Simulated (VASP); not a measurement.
# V3F (R-3c) in VASP: further runs

The runs below take V3F through single point, with r2SCAN, PBE+U.

Program: VASP 6.6.1. These are calculated values, not measurements. Logs are shortened: lines on timing, memory, paths and dates and some standing lists are left out, and cuts for length are marked.

**1. The cell of the first run**

Symmetry: R-3c, No. 167, trigonal system. Conventional cell: a = 5.278 Å, b = 5.278 Å, c = 14.620 Å, α = 90.00°, β = 90.00°, γ = 120.00°. F (site symmetry -3) has 6 V at 2.13 Å within 2.8 Å. V (site symmetry 2) has 2 F at 2.13 Å within 2.8 Å.

**2. Single point, r2SCAN**

Contents of POSCAR:

```
V3F
1.0
    2.6391546600      4.5711495900      0.0000000000
   -2.6391546600      4.5711495900      0.0000000000
    0.0000000000     -3.0474294400      4.8732586500
F V
2 6
Direct
    0.0000000000      0.0000000000      0.0000000000
    0.5000000000      0.5000000000      0.5000000000
    0.5900000000      0.9100000000      0.7500000000
    0.2500000000      0.5900000000      0.7500000000
    0.9100000000      0.2500000000      0.7500000000
    0.4100000000      0.0900000000      0.2500000000
    0.7500000000      0.4100000000      0.2500000000
    0.0900000000      0.7500000000      0.2500000000
```

Contents of INCAR.step1:

```
ALGO = Normal
EDIFF = 1E-4
ENCUT = 520
GGA = PE
ISMEAR = 0
LASPH = T
LCHARG = F
LREAL = F
LWAVE = T
NBANDS = 56
NELM = 100
PREC = Accurate
SIGMA = 0.0143
```

Contents of INCAR.step2:

```
ALGO = Normal
EDIFF = 1E-6
ENCUT = 520
ISIF = 2
ISMEAR = 0
ISTART = 1
LASPH = T
LCHARG = F
LMIXTAU = T
LREAL = F
LWAVE = F
METAGGA = R2SCAN
NBANDS = 56
NELM = 100
PREC = Accurate
SIGMA = 0.0143
```

Contents of KPOINTS:

```
k-points
0
Gamma
  4 4 4
```

Potentials or basis: VASP PAW PBE potentials, release 64 (F, V_sv).

The run is started by

```bash
> cat potpaw_PBE.64/F/POTCAR potpaw_PBE.64/V_sv/POTCAR > POTCAR
> cp INCAR.step1 INCAR
> mpirun -np 1 vasp_std > vasp.out
> cp INCAR.step2 INCAR
> mpirun -np 1 vasp_std > vasp.out
```

OUTCAR:

```text
EDIFF = 1E-6
   ENCUT = 520
   ISIF = 2
   ISMEAR = 0
   ISTART = 1
   LASPH = T
   LREAL = F
   METAGGA = R2SCAN
   NELM = 100
   PREC = Accurate

 ion  position               nearest neighbor table
   1  0.000  0.000  0.000-   5 2.13   8 2.13   7 2.13   4 2.13   3 2.13   6 2.13
   2  0.500  0.500  0.500-   4 2.13   7 2.13   5 2.13   8 2.13   3 2.13   6 2.13
   3  0.590  0.910  0.750-   1 2.13   2 2.13
   4  0.250  0.590  0.750-   2 2.13   1 2.13
   5  0.910  0.250  0.750-   1 2.13   2 2.13
   6  0.410  0.090  0.250-   1 2.13   2 2.13
   7  0.750  0.410  0.250-   2 2.13   1 2.13
   8  0.090  0.750  0.250-   1 2.13   2 2.13

  LATTYP: Found a trigonal (rhomboedric) cell.
 ALAT       =     5.7476525891
 COS(alpha) =     0.5783240506

  Lattice vectors:

 A1 = (  -2.6391546600,   1.5237201500,   4.8732586500)
 A2 = (   0.0000000000,  -3.0474294400,   4.8732586500)
 A3 = (   2.6391546600,   1.5237201500,   4.8732586500)

Analysis of symmetry for initial positions (statically):
=====================================================================
 Subroutine PRICEL returns:
 Original cell was already a primitive cell.

 Routine SETGRP: Setting up the symmetry group for a
 trigonal (rhombohedral) supercell.

 Subroutine GETGRP returns: Found 12 space group operations
 (whereof  6 operations were pure point group operations)
 out of a pool of 12 trial point group operations.

The static configuration has the point symmetry S_6 .
 The point group associated with its full space group is D_3d.

Analysis of symmetry for dynamics (positions and initial velocities):
=====================================================================
 Subroutine PRICEL returns:
 Original cell was already a primitive cell.

 Routine SETGRP: Setting up the symmetry group for a
 trigonal (rhombohedral) supercell.

 Subroutine GETGRP returns: Found 12 space group operations
 (whereof  6 operations were pure point group operations)
 out of a pool of 12 trial point group operations.

The dynamic configuration has the point symmetry S_6 .
 The point group associated with its full space group is D_3d.

 Subroutine INISYM returns: Found 12 space group operations
 (whereof  6 operations are pure point group operations),
 and found     1 'primitive' translations

[... 95 lines left out ...]
   LREAL  =      F    real-space projection
   EDIFFG = 0.1E-04   stopping-criterion for IOM
   NSW    =      0    number of steps for IOM
   IBRION =     -1    ionic relax: 0-MD 1-quasi-New 2-CG
   NFREE  =      0    steps in history (QN), initial steepest desc. (CG)
   ISIF   =      2    stress and relaxation
   ISYM   =      2    0-nonsym 1-usesym 2-fastsym
   POTIM  = 0.5000    time-step for ionic-motion
   TEBEG  =    0.0;   TEEND  =   0.0 temperature during run
   PSTRESS=    0.0 pullay stress
   NELECT =      92.0000    total number of electrons
   NUPDOWN=      -1.0000    fix difference up-down
   EMIN   =  10.00;   EMAX   =-10.00  energy-range for DOS
   EFERMI =   0.00;   METHOD = LEGACY
   ISMEAR =     0;   SIGMA  =   0.01  broadening in eV -4-tet -1-fermi 0-gaus
   EFERMI_NEDOS =   21; number of points for ismear=-14 and -15
   IALGO  =     38    algorithm
   IMIX   =      4    mixing-type and parameters
     AMIX     =   0.40;   BMIX     =  1.00
     AMIX_MAG =   1.60;   BMIX_MAG =  1.00
  volume/ion in A,a.u.               =      14.70        99.19
  Fermi-wavevector in a.u.,A,eV,Ry     =   1.508542  2.850732 30.962782  2.275700
  Thomas-Fermi vector in A             =   2.618983
   LORBIT       =      0    0 simple, 1 ext, 2 COOP (PROOUT), +10 PAW based schemes
   METAGGA = R2SCAN    functional components
   LHFCALC =     F    Hartree Fock is set to
   AEXX    =    0.0000 exact exchange contribution
   IVDW    =     0    specifies the selected vdW correction
   LEPSILON=     F    determine dielectric tensor
   LRPA    =     F    only Hartree local field effects (RPA)
 non-spin polarized calculation
 Gauss-broadening in eV      SIGMA  =   0.01
  energy-cutoff  :      520.00
  volume of cell :      117.58
 maximum number of plane-waves:      3175
   NGX = 19   NGY = 19   NGZ = 21

 number of electron      92.0000021 magnetization

 Free energy of the ion-electron system (eV)
  ---------------------------------------------------
  ext. energy  EPLUGINS =         0.00000000
  ---------------------------------------------------
  free energy    TOTEN  =       -90.69511609 eV

  energy without entropy =      -90.69313016  energy(sigma->0) =      -90.69412312

 E-fermi :   7.7048     XC(G=0): -12.4998

 val. band max:        7.6899453966   @ k =   0.2500  -0.0000   0.0000
 cond. band min:       7.7108563600   @ k =   0.5000   0.2500   0.2500
 fundamental gap:      0.0209109634
 Fermi energy:         7.7048369750

 k-point     1 :       0.0000    0.0000    0.0000
  band No.  band energies     occupation
      1     -59.6784      2.00000
      2     -59.6319      2.00000
      3     -59.6271      2.00000
      4     -59.6271      2.00000
      5     -59.6241      2.00000
      6     -59.6241      2.00000
[... 756 lines left out ...]
     55       8.8164      0.00000
     56       8.8164      0.00000

------------------------ aborting loop because EDIFF is reached ----------------------------------------

  FORCE on cell =-STRESS in cart. coord.  units (eV):
  Direction    XX          YY          ZZ          XY          YZ          ZX
  --------------------------------------------------------------------------------------
  -------------------------------------------------------------------------------------
  Total      -16.4127118    -16.4127092    -14.5306430      0.0000000     -0.0000108      0.0000000
  in kB     -223.6408803   -223.6408440   -197.9956650      0.0000000     -0.0001471      0.0000000
  external PRESSURE =    -215.0924631 kB  Pullay stress =       0.0000000 kB

 VOLUME and BASIS-vectors are now :
 -----------------------------------------------------------------------------
  energy-cutoff  :      520.00
  volume of cell :      117.58
      direct lattice vectors                 reciprocal lattice vectors
     2.639154660  4.571149590  0.000000000     0.189454604  0.109381675  0.068400420
    -2.639154660  4.571149590  0.000000000    -0.189454604  0.109381675  0.068400420
     0.000000000 -3.047429440  4.873258650     0.000000000  0.000000000  0.205201503

 POSITION                                       TOTAL-FORCE (eV/Angst)
 -----------------------------------------------------------------------------------
      0.00000      0.00000      0.00000        -0.000000      0.000000      0.000000
      0.00000      3.04743      2.43663         0.000000     -0.000000      0.000000
     -0.84453      4.57115      3.65494        -0.729852     -0.000000      0.000000
     -0.89731      1.55419      3.65494         0.364926     -0.632071     -0.000000
      1.74184      3.01696      3.65494         0.364926      0.632071      0.000000
      0.84453      1.52372      1.21831         0.729852     -0.000000     -0.000000
      0.89731      4.54068      1.21831        -0.364926      0.632071      0.000000
     -1.74184      3.07791      1.21831        -0.364926     -0.632071      0.000000
 -----------------------------------------------------------------------------------
    total drift:                               -0.000000     -0.000000      0.000000

  FREE ENERGIE OF THE ION-ELECTRON SYSTEM (eV)
  ---------------------------------------------------
  free  energy   TOTEN  =       -90.6951160885 eV

  energy  without entropy=      -90.6931301567  energy(sigma->0) =      -90.69412312
```

OSZICAR.step1:

```text
N       E                     dE             d eps       ncg     rms          rms(c)
DAV:   1     0.147596955943E+04    0.14760E+04   -0.54222E+04  1464   0.184E+03
DAV:   2     0.581888193839E+02   -0.14178E+04   -0.13928E+04  1488   0.620E+02
DAV:   3    -0.626774234815E+02   -0.12087E+03   -0.11847E+03  1952   0.178E+02
DAV:   4    -0.666954609187E+02   -0.40180E+01   -0.39067E+01  1904   0.290E+01
DAV:   5    -0.667961561939E+02   -0.10070E+00   -0.99420E-01  1832   0.444E+00    0.322E+01
DAV:   6    -0.573480217188E+02    0.94481E+01   -0.77138E+01  1832   0.484E+01    0.621E+00
DAV:   7    -0.569373030926E+02    0.41072E+00   -0.40178E+00  1840   0.128E+01    0.295E+00
DAV:   8    -0.569062924516E+02    0.31011E-01   -0.30559E-01  1824   0.245E+00    0.123E+00
DAV:   9    -0.569025694187E+02    0.37230E-02   -0.88750E-02  2040   0.137E+00    0.455E-01
DAV:  10    -0.568993118155E+02    0.32576E-02   -0.18979E-02  1944   0.657E-01    0.977E-02
DAV:  11    -0.568994487534E+02   -0.13694E-03   -0.13028E-03  1624   0.157E-01    0.551E-02
DAV:  12    -0.568994133920E+02    0.35361E-04   -0.54711E-04  1200   0.108E-01
   1 F= -.56899413E+02 E0= -.56899199E+02  d E =-.428479E-03
```

It took 5 min on 1 thread of Intel Xeon 6975P-C (Granite Rapids), shared host; peak memory 0.3 GiB.

What came out:

* Free energy: -90.6951 eV
* Pressure: -21.5 GPa
* Largest force: 0.730 eV/Å
* Band gap on the k mesh: zero (bands 46 and 47 overlap by 0.10 eV)

Forces on the atoms (eV/Å):
```
F    0.000  0.000  0.000
F    0.000  0.000  0.000
V   -0.730  0.000  0.000
V    0.365 -0.632  0.000
V    0.365  0.632  0.000
V    0.730  0.000  0.000
V   -0.365  0.632  0.000
V   -0.365 -0.632  0.000
```

Stress tensor (GPa, compression positive):
```
-22.36   0.00   0.00
  0.00 -22.36   0.00
  0.00   0.00 -19.80
```

Caveat: the k points lie up to 0.36 Å⁻¹ apart; the PAW data sets were made with another functional, which shifts forces and pressure a little; the run has no spin polarisation.

**3. Single point, r2SCAN**

POSCAR is that of step 2.

Contents of INCAR.step1:

```
SYSTEM = V3F
PREC = Accurate
ENCUT = 520
ISMEAR = 0
SIGMA = 0.0143
LREAL = .FALSE.
LASPH = .TRUE.
NELM = 100
NBANDS = 56
GGA = PE
ALGO = Normal
EDIFF = 1E-4
LWAVE = .TRUE.
LCHARG = .FALSE.
```

Contents of INCAR.step2:

```
SYSTEM = V3F
PREC = Accurate
ENCUT = 520
EDIFF = 1E-7
ISMEAR = 0
SIGMA = 0.0143
LREAL = .FALSE.
LASPH = .TRUE.
NELM = 100
ALGO = Normal
ISIF = 2
LWAVE = .FALSE.
LCHARG = .FALSE.
METAGGA = R2SCAN
LMIXTAU = .TRUE.
NBANDS = 56
ISTART = 1
```

Contents of KPOINTS:

```
regular mesh
0
G
  4 4 4
  0 0 0
```

Potentials or basis: VASP PAW PBE potentials, release 64 (F, V_sv).

The run is started by

```bash
> cat potpaw_PBE.64/F/POTCAR potpaw_PBE.64/V_sv/POTCAR > POTCAR
> cp INCAR.step1 INCAR
> mpirun -np 1 vasp_std > vasp.out
> cp INCAR.step2 INCAR
> mpirun -np 1 vasp_std > vasp.out
```

Wall time 6 min (1 thread of Intel Xeon 6975P-C (Granite Rapids), shared host); peak memory 0.3 GiB.

The run converged. Its results:

| Item | Value |
| --- | --- |
| Free energy | -90.6951 eV |
| Pressure | -21.5 GPa |
| Largest force | 0.730 eV/Å |
| Band gap on the k mesh | zero (bands 46 and 47 overlap by 0.10 eV) |

Forces on the atoms (eV/Å):
```
F    0.000  0.000  0.000
F    0.000  0.000  0.000
V   -0.730  0.000  0.000
V    0.365 -0.632  0.000
V    0.365  0.632  0.000
V    0.730  0.000  0.000
V   -0.365  0.632  0.000
V   -0.365 -0.632  0.000
```

Stress tensor (GPa, compression positive):
```
-22.37   0.00   0.00
  0.00 -22.37   0.00
  0.00   0.00 -19.80
```

Levels at points of the mesh, in eV from the Fermi level:
```
           k point  band 42  band 43  band 44  band 45  band 46  band 47  band 48  band 49  band 50  band 51
(0.00, 0.00, 0.00)    -1.09    -1.01    -0.58    -0.49    -0.49    -0.05    -0.05     0.35     0.35     0.52
(0.50, 0.00, 0.00)    -1.26    -0.18    -0.18    -0.07    -0.07     0.20     0.20     0.34     0.34     0.76
(0.50, 0.50, 0.00)    -0.98    -0.81    -0.32    -0.10    -0.03    -0.02     0.07     0.39     0.52     0.70
(0.00, 0.00, 0.50)    -0.86    -0.48    -0.48    -0.48    -0.48     0.33     0.33     0.33     0.33     0.71
```

Caveat: the k points lie up to 0.36 Å⁻¹ apart; the PAW data sets were made with another functional, which shifts forces and pressure a little; the run has no spin polarisation.

**4. Single point, PBE+U**

Contents of INCAR:

```
SYSTEM = V3F
PREC = Accurate ; ENCUT = 520
EDIFF = 1E-7 ; ISMEAR = 0
SIGMA = 0.0143 ; LREAL = .False.
LASPH = .True. ; NELM = 150
ALGO = Normal ; ISIF = 2
LWAVE = .False. ; LCHARG = .False.
LMAXMIX = 4 ; LDAU = .True.
LDAUTYPE = 2 ; LDAUL = -1 2
LDAUU = 0 3 ; LDAUJ = 0 0
LDAUPRINT = 1 ; GGA = PE
NBANDS = 56
```

Contents of KPOINTS:

```
regular mesh
0
Gamma
  4 4 4
  0 0 0
```

POSCAR is that of step 3.

The run is started by

```bash
> cat potpaw_PBE.64/F/POTCAR potpaw_PBE.64/V_sv/POTCAR > POTCAR
> mpirun -np 1 vasp_std > vasp.out
```

Run time: 2.3 min. Hardware: 1 thread of Intel Xeon 6975P-C (Granite Rapids), shared host; peak memory 0.27 GiB.

It converged, with:

```yaml
Free_energy: -38.7572 eV
Pressure: -13.2 GPa
Largest_force: 0.818 eV/Å
Band_gap_on_the_k_mesh: zero (bands 46 and 47 overlap by 0.02 eV)
```

Forces on the atoms (eV/Å):
```
F    0.000  0.000  0.000
F    0.000  0.000  0.000
V   -0.818  0.000  0.000
V    0.409 -0.709  0.000
V    0.409  0.709  0.000
V    0.818  0.000  0.000
V   -0.409  0.709  0.000
V   -0.409 -0.709  0.000
```

Stress tensor (GPa, compression positive):
```
-15.88   0.00   0.00
  0.00 -15.88   0.00
  0.00   0.00  -7.82
```

Levels at points of the mesh, in eV from the Fermi level:
```tsv
k point	band 43	band 44	band 45	band 46	band 47	band 48	band 49	band 50
(0.00, 0.00, 0.00)	-0.89	-0.83	-0.40	-0.40	-0.01	-0.01	0.49	0.67
(0.50, 0.00, 0.00)	-0.18	-0.18	0.00	0.00	0.18	0.18	0.42	0.42
(0.50, 0.50, 0.00)	-0.78	-0.37	-0.13	-0.06	0.06	0.21	0.29	0.54
(0.00, 0.00, 0.50)	-0.39	-0.39	-0.39	-0.39	0.42	0.42	0.42	0.42
```

Eigenvalues of the final occupation matrices:
| site | spin | trace | eigenvalues |
| --- | --- | --- | --- |
| site 3 d | 1 | 1.45 | 0.13 0.22 0.30 0.32 0.48 |
| site 3 d | 2 | 1.45 | 0.13 0.22 0.30 0.32 0.48 |
| site 4 d | 1 | 1.45 | 0.13 0.22 0.30 0.32 0.48 |
| site 4 d | 2 | 1.45 | 0.13 0.22 0.30 0.32 0.48 |
| site 5 d | 1 | 1.45 | 0.13 0.22 0.30 0.32 0.48 |
| site 5 d | 2 | 1.45 | 0.13 0.22 0.30 0.32 0.48 |
| site 6 d | 1 | 1.45 | 0.13 0.22 0.30 0.32 0.48 |
| site 6 d | 2 | 1.45 | 0.13 0.22 0.30 0.32 0.48 |
| site 7 d | 1 | 1.45 | 0.13 0.22 0.30 0.32 0.48 |
| site 7 d | 2 | 1.45 | 0.13 0.22 0.30 0.32 0.48 |
| site 8 d | 1 | 1.45 | 0.13 0.22 0.30 0.32 0.48 |
| site 8 d | 2 | 1.45 | 0.13 0.22 0.30 0.32 0.48 |

Caveat: the k points lie up to 0.36 Å⁻¹ apart; the run has no spin polarisation; U without spin polarisation on a metal has little footing.
